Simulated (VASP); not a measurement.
# MnS (Fm-3m) in VASP: a series of runs

Runs on MnS. Level: LDA. Tasks: single point.

Everything below comes from runs of VASP 6.6.1. Logs are shortened: lines on timing, memory, paths and dates and some standing lists are left out, and cuts for length are marked.

**1. The cell of the first run**

Symmetry: Fm-3m, No. 225, cubic system. Conventional cell: a = 5.224 Å, b = 5.224 Å, c = 5.224 Å, α = 90.00°, β = 90.00°, γ = 90.00°. Within 3.4 Å of Mn (site symmetry m-3m) lie 6 S at 2.61 Å. S (site symmetry m-3m) has 6 Mn at 2.61 Å within 3.4 Å.

**2. Single point, LDA, non-collinear spin, twin_end start, spin-orbit coupling**

The input, INCAR:

```
  PREC = Accurate
  ENCUT = 680
  EDIFF = 1E-6
  ISMEAR = 0
  SIGMA = 0.05
  LREAL = False
  LASPH = True
  NELM = 200
  ALGO = Normal
  ISIF = 2
  LWAVE = False
  LCHARG = False
  LNONCOLLINEAR = True
  MAGMOM = 0 0 4.27 0 0 0.22
  LORBIT = 11
  LSORBIT = True
  GGA_COMPAT = False
  LORBMOM = True
  LMAXMIX = 4
  NBANDS = 33
```

The input, KPOINTS:

```
Automatic mesh
0
Gamma
  6 6 6
```

The input, POSCAR:

```
MnS
1.0
    0.0000000000      2.6122498900      2.6122498900
    2.6122498900      0.0000000000      2.6122498900
    2.6122498900      2.6122498900      0.0000000000
Mn S
1 1
Direct
    0.0000000000      0.0000000000      0.0000000000
    0.5000000000      0.5000000000      0.5000000000
```

Potentials or basis: VASP PAW LDA potentials, release 64 (Mn_sv, S).

The run is started by

```
> cat potpaw_LDA.64/Mn_sv/POTCAR potpaw_LDA.64/S/POTCAR > POTCAR
> mpirun -np 1 vasp_ncl > vasp.out
```

OUTCAR:

```text
PREC = Accurate
   ENCUT = 680
   EDIFF = 1E-6
   ISMEAR = 0
   LREAL = False
   LASPH = True
   NELM = 200
   ISIF = 2
   LNONCOLLINEAR = True
   LORBIT = 11
   LSORBIT = True

 ion  position               nearest neighbor table
   1  0.000  0.000  0.000-   2 2.61   2 2.61   2 2.61   2 2.61   2 2.61   2 2.61
   2  0.500  0.500  0.500-   1 2.61   1 2.61   1 2.61   1 2.61   1 2.61   1 2.61

  LATTYP: Found a face centered cubic cell.
 ALAT       =     5.2244997800

  Lattice vectors:

 A1 = (   0.0000000000,   2.6122498900,   2.6122498900)
 A2 = (   2.6122498900,   0.0000000000,   2.6122498900)
 A3 = (   2.6122498900,   2.6122498900,   0.0000000000)

Analysis of symmetry for initial positions (statically):
=====================================================================
 Subroutine PRICEL returns:
 Original cell was already a primitive cell.

 Routine SETGRP: Setting up the symmetry group for a
 face centered cubic supercell.

 Subroutine GETGRP returns: Found 48 space group operations
 (whereof 48 operations were pure point group operations)
 out of a pool of 48 trial point group operations.

The static configuration has the point symmetry O_h .

Analysis of symmetry for dynamics (positions and initial velocities):
=====================================================================
 Subroutine PRICEL returns:
 Original cell was already a primitive cell.

 Routine SETGRP: Setting up the symmetry group for a
 face centered cubic supercell.

 Subroutine GETGRP returns: Found 48 space group operations
 (whereof 48 operations were pure point group operations)
 out of a pool of 48 trial point group operations.

The dynamic configuration has the point symmetry O_h .

Analysis of structural, dynamic, and magnetic symmetry:
=====================================================================
 Subroutine PRICEL returns:
 Original cell was already a primitive cell.

 Routine SETGRP: Setting up the symmetry group for a
 face centered cubic supercell.

 Subroutine GETGRP returns: Found  8 space group operations
 (whereof  8 operations were pure point group operations)
 out of a pool of 48 trial point group operations.

The overall configuration has the point symmetry C_4h.

 Subroutine INISYM returns: Found  8 space group operations
 (whereof  8 operations are pure point group operations),
 and found     1 'primitive' translations
[... 1040 lines left out ...]
      0.00000      0.00000      0.00000         0.000000     -0.000000     -0.000000
      2.61225      2.61225      2.61225        -0.000000      0.000000      0.000000
 -----------------------------------------------------------------------------------
    total drift:                                0.000000     -0.000000     -0.000000

  FREE ENERGIE OF THE ION-ELECTRON SYSTEM (eV)
  ---------------------------------------------------
  free  energy   TOTEN  =       -15.0309118755 eV

  energy  without entropy=      -15.0292815274  energy(sigma->0) =      -15.03009670

 orbital moment (x)

 # of ion     p       d       tot
 ----------------------------------------
  1        -0.000   0.000   0.000
  2        -0.000   0.000  -0.000
 ----------------------------------------
           -0.000   0.000   0.000

 orbital moment (y)

 # of ion     p       d       tot
 ----------------------------------------
  1        -0.000  -0.000  -0.000
  2        -0.000   0.000  -0.000
 ----------------------------------------
           -0.000  -0.000  -0.000

 orbital moment (z)

 # of ion     p       d       tot
 ----------------------------------------
  1        -0.000   0.014   0.013
  2         0.000   0.000   0.000
 ----------------------------------------
           -0.000   0.014   0.014

 Spin-Orbit-Coupling matrix elements

 Ion:    1  E_soc:     -0.0487672
 l=   1
     0.0000000    -0.0069490    -0.0069462
    -0.0069490     0.0000000    -0.0069490
    -0.0069462    -0.0069490     0.0000000
 l=   2
     0.0000000    -0.0003084     0.0000000    -0.0003084    -0.0003721
    -0.0003084     0.0000000    -0.0009233    -0.0000930    -0.0003055
     0.0000000    -0.0009233     0.0000000    -0.0009233     0.0000000
    -0.0003084    -0.0000930    -0.0009233     0.0000000    -0.0003055
    -0.0003721    -0.0003055     0.0000000    -0.0003055     0.0000000
 l=   3
     0.0000000     0.0000000     0.0000000     0.0000000     0.0000000     0.0000000     0.0000000
     0.0000000     0.0000000     0.0000000     0.0000000     0.0000000     0.0000000     0.0000000
     0.0000000     0.0000000     0.0000000     0.0000000     0.0000000     0.0000000     0.0000000
     0.0000000     0.0000000     0.0000000     0.0000000     0.0000000     0.0000000     0.0000000
     0.0000000     0.0000000     0.0000000     0.0000000     0.0000000     0.0000000     0.0000000
     0.0000000     0.0000000     0.0000000     0.0000000     0.0000000     0.0000000     0.0000000
     0.0000000     0.0000000     0.0000000     0.0000000     0.0000000     0.0000000     0.0000000

 Ion:    2  E_soc:     -0.0018009
 l=   1
     0.0000000    -0.0002862    -0.0003281
    -0.0002862     0.0000000    -0.0002862
    -0.0003281    -0.0002862     0.0000000
 l=   2
     0.0000000     0.0000000     0.0000000     0.0000000     0.0000000
     0.0000000     0.0000000     0.0000000     0.0000000     0.0000000
     0.0000000     0.0000000     0.0000000     0.0000000     0.0000000
     0.0000000     0.0000000     0.0000000     0.0000000     0.0000000
     0.0000000     0.0000000     0.0000000     0.0000000     0.0000000
 l=   3
     0.0000000     0.0000000     0.0000000     0.0000000     0.0000000     0.0000000     0.0000000
     0.0000000     0.0000000     0.0000000     0.0000000     0.0000000     0.0000000     0.0000000
     0.0000000     0.0000000     0.0000000     0.0000000     0.0000000     0.0000000     0.0000000
     0.0000000     0.0000000     0.0000000     0.0000000     0.0000000     0.0000000     0.0000000
     0.0000000     0.0000000     0.0000000     0.0000000     0.0000000     0.0000000     0.0000000
     0.0000000     0.0000000     0.0000000     0.0000000     0.0000000     0.0000000     0.0000000
     0.0000000     0.0000000     0.0000000     0.0000000     0.0000000     0.0000000     0.0000000

 total charge

# of ion       s       p       d       tot
------------------------------------------
    1        2.127   6.005   4.669  12.801
    2        1.331   2.347   0.000   3.678
--------------------------------------------------
tot          3.458   8.352   4.669  16.478

 magnetization (x)

# of ion       s       p       d       tot
------------------------------------------
    1        0.000   0.000   0.000   0.000
    2        0.000   0.000   0.000   0.000
--------------------------------------------------
tot          0.000   0.000   0.000   0.000

 magnetization (y)

# of ion       s       p       d       tot
------------------------------------------
    1        0.000   0.000   0.000   0.000
    2        0.000   0.000   0.000   0.000
--------------------------------------------------
tot          0.000   0.000   0.000   0.000

 magnetization (z)

# of ion       s       p       d       tot
------------------------------------------
    1        0.031   0.016   3.809   3.856
    2        0.024   0.052   0.000   0.076
--------------------------------------------------
tot          0.055   0.068   3.809   3.932
```

OSZICAR:

```text
N       E                     dE             d eps       ncg     rms          rms(c)
DAV:   1     0.364454845836E+03    0.36445E+03   -0.11815E+04  2521   0.271E+03
DAV:   2     0.234345042699E+02   -0.34102E+03   -0.32732E+03  2383   0.643E+02
DAV:   3    -0.123146820176E+02   -0.35749E+02   -0.34243E+02  3154   0.227E+02
DAV:   4    -0.157033994479E+02   -0.33887E+01   -0.33054E+01  4504   0.679E+01
DAV:   5    -0.161454681687E+02   -0.44207E+00   -0.44053E+00  4208   0.179E+01    0.118E+01
DAV:   6    -0.151396104172E+02    0.10059E+01   -0.62337E+00  3728   0.524E+01    0.149E+01
DAV:   7    -0.150453816948E+02    0.94229E-01   -0.11968E+00  4104   0.256E+01    0.718E+00
DAV:   8    -0.150384497795E+02    0.69319E-02   -0.74105E-02  3624   0.370E+00    0.329E+00
DAV:   9    -0.150307870469E+02    0.76627E-02   -0.12074E-02  3728   0.213E+00    0.540E-01
DAV:  10    -0.150308701777E+02   -0.83131E-04   -0.17614E-03  3688   0.739E-01    0.161E-01
DAV:  11    -0.150308850579E+02   -0.14880E-04   -0.50407E-04  3855   0.227E-01    0.790E-02
DAV:  12    -0.150309051904E+02   -0.20132E-04   -0.60917E-05  3448   0.142E-01    0.588E-02
DAV:  13    -0.150309088604E+02   -0.36700E-05   -0.73490E-06  3360   0.490E-02    0.349E-02
DAV:  14    -0.150309117749E+02   -0.29146E-05   -0.15319E-06  2864   0.178E-02    0.922E-03
DAV:  15    -0.150309118755E+02   -0.10058E-06   -0.31333E-07  2056   0.112E-02
   1 F= -.15030912E+02 E0= -.15030097E+02  d E =-.163035E-02  mag=     0.0000    -0.0000     4.4562
```

stdout:

```text
POSCAR found type information on POSCAR MnS
 POSCAR found :  2 types and       2 ions
 scaLAPACK will be used
 LDA part: xc-table for (Slater(with rela. corr.)+CA(PZ))
 , standard interpolation
 POSCAR, INCAR and KPOINTS ok, starting setup
 FFT: planning ... GRIDC
 FFT: planning ... GRID_SOFT
 FFT: planning ... GRID
 WAVECAR not read
 entering main loop
```

Run time: 80 s. Hardware: 1 thread of Intel Xeon 6975P-C (Granite Rapids), shared host; peak memory 0.29 GiB.

Results:

* Free energy: -15.0309 eV
* Pressure: -13.7 GPa
* Net moment: 4.46 μB per cell
* Valence electrons inside the program's atomic spheres: Mn 12.80; S 3.68

Moments on the atoms (μB; x, y, z):
```
Mn  0.00 0.00 3.86
S   0.00 0.00 0.08
```

Caveat: the cell stands under tension; a cell with one magnetic atom can't hold antiferromagnetic order, which such compounds often take.

**3. Single point, LDA, non-collinear spin, twin_end start, spin-orbit coupling**

The input, INCAR:

```
SYSTEM = MnS
PREC     = Accurate       ! precision mode
ENCUT    = 680            ! plane-wave cutoff, eV
EDIFF    = 1E-6           ! SCF threshold, eV
ISMEAR   = 0              ! smearing method
SIGMA    = 0.05           ! smearing width, eV
LREAL    = .False.        ! projectors in reciprocal space
LASPH    = .True.         ! aspherical terms in the spheres
NELM     = 200            ! most SCF steps
ALGO     = Normal         ! electronic algorithm
ISIF     = 2              ! what is computed and relaxed
LWAVE    = .False.        ! write WAVECAR
LCHARG   = .False.        ! write CHGCAR
MAGMOM   = 0.01 0 4.27 0 0 0.22 ! initial moments
LORBIT   = 11             ! projections on sites
LSORBIT  = .True.         ! spin-orbit coupling
GGA_COMPAT= .False.      
LORBMOM  = .True.       
LMAXMIX  = 4              ! l up to which the mixer works
NBANDS   = 33             ! bands
```

The input, KPOINTS:

```
regular mesh
0
Gamma
  6 6 6
  0 0 0
```

POSCAR is that of step 2.

Potentials or basis: VASP PAW LDA potentials, release 64 (Mn_sv, S).

The run is started by

```
> cat potpaw_LDA.64/Mn_sv/POTCAR potpaw_LDA.64/S/POTCAR > POTCAR
> mpirun -np 1 vasp_ncl > vasp.out
```

Wall time 6.3 min (1 thread of Intel Xeon Platinum 8259CL at 2.50GHz (Skylake/Cascade Lake), shared host); peak memory 0.43 GiB.

Results (log left out):

```yaml
Free_energy: -15.0309 eV
Pressure: -13.7 GPa
Net_moment: 4.46 μB per cell
Valence_electrons_inside_the_program's_atomic_spheres: Mn 12.80; S 3.68
```

Moments on the atoms (μB; x, y, z):
```
Mn  0.01 0.00 3.86
S   0.00 0.00 0.08
```

Caveat: the cell stands under tension; a cell with one magnetic atom can't hold antiferromagnetic order, which such compounds often take.
